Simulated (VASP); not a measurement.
# TePb (Fm-3m) in VASP: further runs

Runs on TePb. Level: r2SCAN+rVV10. Tasks: single point.

All numbers are computed with VASP 6.6.1; they aren't measurements. Logs are shortened: lines on timing, memory, paths and dates and some standing lists are left out, and cuts for length are marked.

**1. The cell of the first run**

Symmetry: Fm-3m, No. 225, cubic system. The conventional cell has a = 6.680 Å, b = 6.680 Å, c = 6.680 Å, α = 90.00°, β = 90.00°, γ = 90.00°. Within 4.4 Å of Te (site symmetry m-3m) lie 6 Pb at 3.34 Å. Within 4.4 Å of Pb (site symmetry m-3m) lie 6 Te at 3.34 Å.

**2. Single point, r2SCAN+rVV10 (37.25 Å³/atom)**

The input, POSCAR:

```
TePb
1.0
    0.0000000000      3.3398368011      3.3398368011
    3.3398368011      0.0000000000      3.3398368011
    3.3398368011      3.3398368011      0.0000000000
Te Pb
1 1
Direct
    0.5000000000      0.5000000000      0.5000000000
    0.0000000000      0.0000000000      0.0000000000
```

The input, INCAR.step1:

```
SYSTEM = TePb
ALGO     = Normal         ! electronic algorithm
EDIFF    = 1E-5           ! SCF threshold, eV
ENCUT    = 550            ! plane-wave cutoff, eV
GGA      = PE             ! functional
GGA_COMPAT= .FALSE.      
ISMEAR   = 0              ! smearing method
LASPH    = .TRUE.         ! aspherical terms in the spheres
LCHARG   = .FALSE.        ! write CHGCAR
LREAL    = .FALSE.        ! projectors in reciprocal space
LWAVE    = .TRUE.         ! write WAVECAR
NBANDS   = 17             ! bands
NELM     = 120            ! most SCF steps
PREC     = Accurate       ! precision mode
SIGMA    = 0.02           ! smearing width, eV
```

The input, INCAR.step2:

```
SYSTEM = TePb
ALGO     = Normal         ! electronic algorithm
BPARAM   = 11.95        
CPARAM   = 0.0093       
EDIFF    = 1E-6           ! SCF threshold, eV
ENCUT    = 550            ! plane-wave cutoff, eV
GGA_COMPAT= .FALSE.      
ISIF     = 2              ! what is computed and relaxed
ISMEAR   = 0              ! smearing method
ISTART   = 1            
IVDW_NL  = 2            
LASPH    = .TRUE.         ! aspherical terms in the spheres
LCHARG   = .FALSE.        ! write CHGCAR
LMIXTAU  = .TRUE.       
LREAL    = .FALSE.        ! projectors in reciprocal space
LUSE_VDW = .TRUE.       
LWAVE    = .FALSE.        ! write WAVECAR
METAGGA  = R2SCAN         ! meta-GGA
NBANDS   = 17             ! bands
NELM     = 120            ! most SCF steps
PREC     = Accurate       ! precision mode
SIGMA    = 0.02           ! smearing width, eV
```

The input, KPOINTS:

```
k-points
0
G
  8 8 8
  0 0 0
```

Potentials or basis: VASP PAW PBE potentials, release 64 (Te, Pb_d).

Started as:

```console
$ cat potpaw_PBE.64/Te/POTCAR potpaw_PBE.64/Pb_d/POTCAR > POTCAR
$ cp INCAR.step1 INCAR
$ mpirun -np 1 vasp_std > vasp.out
$ cp INCAR.step2 INCAR
$ mpirun -np 1 vasp_std > vasp.out
```

OUTCAR:

```text
SYSTEM = TePb
   BPARAM = 11.95
   EDIFF = 1E-6
   ENCUT = 550
   ISIF = 2
   ISMEAR = 0
   ISTART = 1
   IVDW_NL = 2
   LASPH = .TRUE.
   LREAL = .FALSE.
   METAGGA = R2SCAN
   NELM = 120
   PREC = Accurate

 ion  position               nearest neighbor table
   1  0.500  0.500  0.500-   2 3.34   2 3.34   2 3.34   2 3.34   2 3.34   2 3.34
   2  0.000  0.000  0.000-   1 3.34   1 3.34   1 3.34   1 3.34   1 3.34   1 3.34

  LATTYP: Found a face centered cubic cell.
 ALAT       =     6.6796736022

  Lattice vectors:

 A1 = (   0.0000000000,   3.3398368011,   3.3398368011)
 A2 = (   3.3398368011,   0.0000000000,   3.3398368011)
 A3 = (   3.3398368011,   3.3398368011,   0.0000000000)

Analysis of symmetry for initial positions (statically):
=====================================================================
 Subroutine PRICEL returns:
 Original cell was already a primitive cell.

 Routine SETGRP: Setting up the symmetry group for a
 face centered cubic supercell.

 Subroutine GETGRP returns: Found 48 space group operations
 (whereof 48 operations were pure point group operations)
 out of a pool of 48 trial point group operations.

The static configuration has the point symmetry O_h .

Analysis of symmetry for dynamics (positions and initial velocities):
=====================================================================
 Subroutine PRICEL returns:
 Original cell was already a primitive cell.

 Routine SETGRP: Setting up the symmetry group for a
 face centered cubic supercell.

 Subroutine GETGRP returns: Found 48 space group operations
 (whereof 48 operations were pure point group operations)
 out of a pool of 48 trial point group operations.

The dynamic configuration has the point symmetry O_h .

 Subroutine INISYM returns: Found 48 space group operations
 (whereof 48 operations are pure point group operations),
 and found     1 'primitive' translations

----------------------------------------------------------------------------------------

                                     Primitive cell

  volume of cell :      74.5085

  direct lattice vectors                    reciprocal lattice vectors
     0.000000000  3.339836801  3.339836801    -0.149707914  0.149707914  0.149707914
     3.339836801  0.000000000  3.339836801     0.149707914 -0.149707914  0.149707914
     3.339836801  3.339836801  0.000000000     0.149707914  0.149707914 -0.149707914

  length of vectors
     4.723242500  4.723242500  4.723242500     0.259301713  0.259301713  0.259301713

[... 81 lines left out ...]
   LREAL  =      F    real-space projection
   EDIFFG = 0.1E-04   stopping-criterion for IOM
   NSW    =      0    number of steps for IOM
   IBRION =     -1    ionic relax: 0-MD 1-quasi-New 2-CG
   NFREE  =      0    steps in history (QN), initial steepest desc. (CG)
   ISIF   =      2    stress and relaxation
   ISYM   =      2    0-nonsym 1-usesym 2-fastsym
   POTIM  = 0.5000    time-step for ionic-motion
   TEBEG  =    0.0;   TEEND  =   0.0 temperature during run
   PSTRESS=    0.0 pullay stress
   NELECT =      20.0000    total number of electrons
   NUPDOWN=      -1.0000    fix difference up-down
   EMIN   =  10.00;   EMAX   =-10.00  energy-range for DOS
   EFERMI =   0.00;   METHOD = LEGACY
   ISMEAR =     0;   SIGMA  =   0.02  broadening in eV -4-tet -1-fermi 0-gaus
   EFERMI_NEDOS =   21; number of points for ismear=-14 and -15
   IALGO  =     38    algorithm
   IMIX   =      4    mixing-type and parameters
     AMIX     =   0.40;   BMIX     =  1.00
     AMIX_MAG =   1.60;   BMIX_MAG =  1.00
  volume/ion in A,a.u.               =      37.25       251.40
  Fermi-wavevector in a.u.,A,eV,Ry     =   1.056046  1.995638 15.173674  1.115234
  Thomas-Fermi vector in A             =   2.191267
   LORBIT       =      0    0 simple, 1 ext, 2 COOP (PROOUT), +10 PAW based schemes
   METAGGA = R2SCAN    functional components
   LHFCALC =     F    Hartree Fock is set to
   AEXX    =    0.0000 exact exchange contribution
   IVDW_NL    =     2    kernel type
   BPARAM     =11.9500
   IVDW    =     0    specifies the selected vdW correction
   LEPSILON=     F    determine dielectric tensor
   LRPA    =     F    only Hartree local field effects (RPA)
 non-spin polarized calculation
 Gauss-broadening in eV      SIGMA  =   0.02
  energy-cutoff  :      550.00
  volume of cell :       74.51
 maximum number of plane-waves:      2204
   NGX = 19   NGY = 19   NGZ = 19

 number of electron      19.9999998 magnetization

 Free energy of the ion-electron system (eV)
  ---------------------------------------------------
  ext. energy  EPLUGINS =         0.00000000
  ---------------------------------------------------
  free energy    TOTEN  =       -82.08372005 eV

  energy without entropy =      -82.08372005  energy(sigma->0) =      -82.08372005

 E-fermi :   4.3940     XC(G=0):  -9.3974

 val. band max:        4.2363016069   @ k =   0.5000   0.0000   0.0000
 cond. band min:       5.4138703286   @ k =   0.5000   0.0000   0.0000
 fundamental gap:      1.1775687217
 Fermi energy:         4.3940145613

 k-point     1 :       0.0000    0.0000    0.0000
  band No.  band energies     occupation
      1     -12.9520      2.00000
      2     -12.9520      2.00000
      3     -12.9473      2.00000
      4     -12.9473      2.00000
      5     -12.9473      2.00000
      6      -7.4495      2.00000
[... 457 lines left out ...]
      4     -12.9393      2.00000
      5     -12.9340      2.00000
      6      -6.0370      2.00000
[... 9 lines left out ...]
     16      14.4538      0.00000
     17      14.8339      0.00000

 [... further k-points ...]

------------------------ aborting loop because EDIFF is reached ----------------------------------------

  FORCE on cell =-STRESS in cart. coord.  units (eV):
  Direction    XX          YY          ZZ          XY          YZ          ZX
  --------------------------------------------------------------------------------------
  -------------------------------------------------------------------------------------
  Total       -1.4210932     -1.4210932     -1.4210932     -0.0000000      0.0000000     -0.0000000
  in kB      -30.5581748    -30.5581748    -30.5581748     -0.0000000      0.0000000     -0.0000000
  external PRESSURE =     -30.5581748 kB  Pullay stress =       0.0000000 kB

 VOLUME and BASIS-vectors are now :
 -----------------------------------------------------------------------------
  energy-cutoff  :      550.00
  volume of cell :       74.51
      direct lattice vectors                 reciprocal lattice vectors
     0.000000000  3.339836801  3.339836801    -0.149707914  0.149707914  0.149707914
     3.339836801  0.000000000  3.339836801     0.149707914 -0.149707914  0.149707914
     3.339836801  3.339836801  0.000000000     0.149707914  0.149707914 -0.149707914

 POSITION                                       TOTAL-FORCE (eV/Angst)
 -----------------------------------------------------------------------------------
      3.33984      3.33984      3.33984        -0.000000      0.000000      0.000000
      0.00000      0.00000      0.00000         0.000000     -0.000000     -0.000000
 -----------------------------------------------------------------------------------
    total drift:                               -0.000000      0.000000      0.000000

  FREE ENERGIE OF THE ION-ELECTRON SYSTEM (eV)
  ---------------------------------------------------
  free  energy   TOTEN  =       -82.0837200480 eV

  energy  without entropy=      -82.0837200480  energy(sigma->0) =      -82.08372005
```

Wall time 3.8 min (1 thread of AMD EPYC (Zen 3), shared host); peak memory 0.39 GiB.

What came out:

| Quantity | Value |
| --- | --- |
| Free energy | -82.0837 eV |
| Pressure | -3.1 GPa |
| Band gap on the k mesh | 1.18 eV |

Caveat: the cell stands under tension; the PAW data sets were made with another functional, which shifts forces and pressure a little; spin-orbit coupling is left out, which moves the levels of the heavy elements.

**3. Single point, r2SCAN+rVV10 (36.23 Å³/atom)**

This run uses another cell than the first one, of 36.23 Å³/atom.

The input, POSCAR:

```
TePb
1.0
    0.0000000000      3.3089106104      3.3089106104
    3.3089106104      0.0000000000      3.3089106104
    3.3089106104      3.3089106104      0.0000000000
Te Pb
1 1
Direct
    0.5000000000      0.5000000000      0.5000000000
    0.0000000000      0.0000000000      0.0000000000
```

The input, INCAR.step1:

```
PREC = Accurate ; ENCUT = 550
ISMEAR = 0 ; SIGMA = 0.02
LREAL = F ; LASPH = T
NELM = 120 ; NBANDS = 17
GGA = PE ; ALGO = Normal
EDIFF = 1E-5 ; LWAVE = T
LCHARG = F ; GGA_COMPAT = F
```

The input, INCAR.step2:

```
PREC = Accurate ; ENCUT = 550
EDIFF = 1E-6 ; ISMEAR = 0
SIGMA = 0.02 ; LREAL = F
LASPH = T ; NELM = 120
ALGO = Normal ; ISIF = 2
LWAVE = F ; LCHARG = T
METAGGA = R2SCAN ; LMIXTAU = T
LUSE_VDW = T ; IVDW_NL = 2
BPARAM = 11.95 ; CPARAM = 0.0093
LELF = T ; LVHAR = T
NBANDS = 17 ; ISTART = 1
GGA_COMPAT = F
```

The input, KPOINTS:

```
Automatic mesh
0
Gamma
  8 8 8
```

Potentials or basis: VASP PAW PBE potentials, release 64 (Te, Pb_d).

Started as:

```console
$ cat potpaw_PBE.64/Te/POTCAR potpaw_PBE.64/Pb_d/POTCAR > POTCAR
$ cp INCAR.step1 INCAR
$ mpirun -np 1 vasp_std > vasp.out
$ cp INCAR.step2 INCAR
$ mpirun -np 1 vasp_std > vasp.out
```

OUTCAR:

```text
PREC = Accurate
   ENCUT = 550
   EDIFF = 1E-6
   ISMEAR = 0
   LREAL = F
   LASPH = T
   NELM = 120
   ISIF = 2
   METAGGA = R2SCAN
   IVDW_NL = 2
   BPARAM = 11.95
   ISTART = 1

 ion  position               nearest neighbor table
   1  0.500  0.500  0.500-   2 3.31   2 3.31   2 3.31   2 3.31   2 3.31   2 3.31
   2  0.000  0.000  0.000-   1 3.31   1 3.31   1 3.31   1 3.31   1 3.31   1 3.31

  LATTYP: Found a face centered cubic cell.
 ALAT       =     6.6178212208

  Lattice vectors:

 A1 = (   0.0000000000,   3.3089106104,   3.3089106104)
 A2 = (   3.3089106104,   0.0000000000,   3.3089106104)
 A3 = (   3.3089106104,   3.3089106104,   0.0000000000)

Analysis of symmetry for initial positions (statically):
=====================================================================
 Subroutine PRICEL returns:
 Original cell was already a primitive cell.

 Routine SETGRP: Setting up the symmetry group for a
 face centered cubic supercell.

 Subroutine GETGRP returns: Found 48 space group operations
 (whereof 48 operations were pure point group operations)
 out of a pool of 48 trial point group operations.

The static configuration has the point symmetry O_h .

Analysis of symmetry for dynamics (positions and initial velocities):
=====================================================================
 Subroutine PRICEL returns:
 Original cell was already a primitive cell.

 Routine SETGRP: Setting up the symmetry group for a
 face centered cubic supercell.

 Subroutine GETGRP returns: Found 48 space group operations
 (whereof 48 operations were pure point group operations)
 out of a pool of 48 trial point group operations.

The dynamic configuration has the point symmetry O_h .

 Subroutine INISYM returns: Found 48 space group operations
 (whereof 48 operations are pure point group operations),
[... 112 lines left out ...]
   EFERMI_NEDOS =   21; number of points for ismear=-14 and -15
   IALGO  =     38    algorithm
   IMIX   =      4    mixing-type and parameters
     AMIX     =   0.40;   BMIX     =  1.00
     AMIX_MAG =   1.60;   BMIX_MAG =  1.00
  volume/ion in A,a.u.               =      36.23       244.48
  Fermi-wavevector in a.u.,A,eV,Ry     =   1.065916  2.014290 15.458636  1.136178
  Thomas-Fermi vector in A             =   2.201484
   LORBIT       =      0    0 simple, 1 ext, 2 COOP (PROOUT), +10 PAW based schemes
   METAGGA = R2SCAN    functional components
   LHFCALC =     F    Hartree Fock is set to
   AEXX    =    0.0000 exact exchange contribution
   IVDW_NL    =     2    kernel type
   BPARAM     =11.9500
   IVDW    =     0    specifies the selected vdW correction
   LEPSILON=     F    determine dielectric tensor
   LRPA    =     F    only Hartree local field effects (RPA)
 non-spin polarized calculation
 Gauss-broadening in eV      SIGMA  =   0.02
  energy-cutoff  :      550.00
  volume of cell :       72.46
 maximum number of plane-waves:      2148
   NGX = 17   NGY = 17   NGZ = 17

 number of electron      19.9999997 magnetization

 Free energy of the ion-electron system (eV)
  ---------------------------------------------------
  ext. energy  EPLUGINS =         0.00000000
  ---------------------------------------------------
  free energy    TOTEN  =       -82.11676346 eV

  energy without entropy =      -82.11676346  energy(sigma->0) =      -82.11676346

 E-fermi :   4.7212     XC(G=0):  -9.5268

 val. band max:        4.5741386709   @ k =   0.5000   0.0000   0.0000
 cond. band min:       5.7062312565   @ k =   0.5000   0.0000   0.0000
 fundamental gap:      1.1320925857
 Fermi energy:         4.7211666778

 k-point     1 :       0.0000    0.0000    0.0000
  band No.  band energies     occupation
      1     -12.6473      2.00000
      2     -12.6473      2.00000
      3     -12.6404      2.00000
      4     -12.6404      2.00000
      5     -12.6404      2.00000
      6      -7.3319      2.00000
[... 457 lines left out ...]
      4     -12.6315      2.00000
      5     -12.6255      2.00000
      6      -5.8368      2.00000
[... 9 lines left out ...]
     16      14.8066      0.00000
     17      15.2129      0.00000

 [... further k-points ...]

------------------------ aborting loop because EDIFF is reached ----------------------------------------

  FORCE on cell =-STRESS in cart. coord.  units (eV):
  Direction    XX          YY          ZZ          XY          YZ          ZX
  --------------------------------------------------------------------------------------
  -------------------------------------------------------------------------------------
  Total       -0.9727354     -0.9727354     -0.9727354      0.0000000      0.0000000     -0.0000000
  in kB      -21.5089981    -21.5089981    -21.5089981      0.0000000      0.0000000     -0.0000000
  external PRESSURE =     -21.5089981 kB  Pullay stress =       0.0000000 kB

 VOLUME and BASIS-vectors are now :
 -----------------------------------------------------------------------------
  energy-cutoff  :      550.00
  volume of cell :       72.46
      direct lattice vectors                 reciprocal lattice vectors
     0.000000000  3.308910610  3.308910610    -0.151107134  0.151107134  0.151107134
     3.308910610  0.000000000  3.308910610     0.151107134 -0.151107134  0.151107134
     3.308910610  3.308910610  0.000000000     0.151107134  0.151107134 -0.151107134

 POSITION                                       TOTAL-FORCE (eV/Angst)
 -----------------------------------------------------------------------------------
      3.30891      3.30891      3.30891         0.000000     -0.000000      0.000000
      0.00000      0.00000      0.00000        -0.000000      0.000000     -0.000000
 -----------------------------------------------------------------------------------
    total drift:                               -0.000000      0.000000      0.000000

  FREE ENERGIE OF THE ION-ELECTRON SYSTEM (eV)
  ---------------------------------------------------
  free  energy   TOTEN  =       -82.1167634607 eV

  energy  without entropy=      -82.1167634607  energy(sigma->0) =      -82.11676346
```

OUTCAR.step1:

```text
PREC = Accurate
   ENCUT = 550
   ISMEAR = 0
   LREAL = F
   LASPH = T
[... 700 lines left out ...]
 -----------------------------------------------------------------------------------
      3.30891      3.30891      3.30891        -0.000000      0.000000     -0.000000
      0.00000      0.00000      0.00000         0.000000     -0.000000      0.000000
 -----------------------------------------------------------------------------------
    total drift:                               -0.000000      0.000000      0.000000

  FREE ENERGIE OF THE ION-ELECTRON SYSTEM (eV)
  ---------------------------------------------------
  free  energy   TOTEN  =        -7.5187695300 eV

  energy  without entropy=       -7.5187695300  energy(sigma->0) =       -7.51876953
```

OSZICAR.step1:

```text
N       E                     dE             d eps       ncg     rms          rms(c)
DAV:   1     0.150167637147E+03    0.15017E+03   -0.94294E+03   986   0.117E+03
DAV:   2     0.332736597640E+01   -0.14684E+03   -0.14221E+03  1023   0.291E+02
DAV:   3    -0.737029761633E+01   -0.10698E+02   -0.10645E+02  1265   0.846E+01
DAV:   4    -0.766592591172E+01   -0.29563E+00   -0.29543E+00  1290   0.161E+01
DAV:   5    -0.767539771677E+01   -0.94718E-02   -0.94712E-02  1407   0.247E+00    0.287E+00
DAV:   6    -0.752026963037E+01    0.15513E+00   -0.35519E-01  1396   0.385E+00    0.173E+00
DAV:   7    -0.751642587266E+01    0.38438E-02   -0.93437E-02  1214   0.140E+00    0.888E-01
DAV:   8    -0.751905784158E+01   -0.26320E-02   -0.11727E-02  1144   0.108E+00    0.171E-01
DAV:   9    -0.751870487506E+01    0.35297E-03   -0.20218E-03  1416   0.440E-01    0.627E-02
DAV:  10    -0.751876386045E+01   -0.58985E-04   -0.18086E-04  1166   0.880E-02    0.233E-02
DAV:  11    -0.751876953003E+01   -0.56696E-05   -0.29931E-05  1290   0.414E-02
   1 F= -.75187695E+01 E0= -.75187695E+01  d E =-.929411E-15
```

Run time: 3 min. Hardware: 1 thread of Intel Xeon 8481C, shared host; peak memory 0.42 GiB.

Results:

| Item | Value |
| --- | --- |
| Free energy | -82.1168 eV |
| Pressure | -2.2 GPa |
| Band gap on the k mesh | 1.13 eV |

Caveat: the PAW data sets were made with another functional, which shifts forces and pressure a little; spin-orbit coupling is left out, which moves the levels of the heavy elements. A k mesh can miss the band edges.
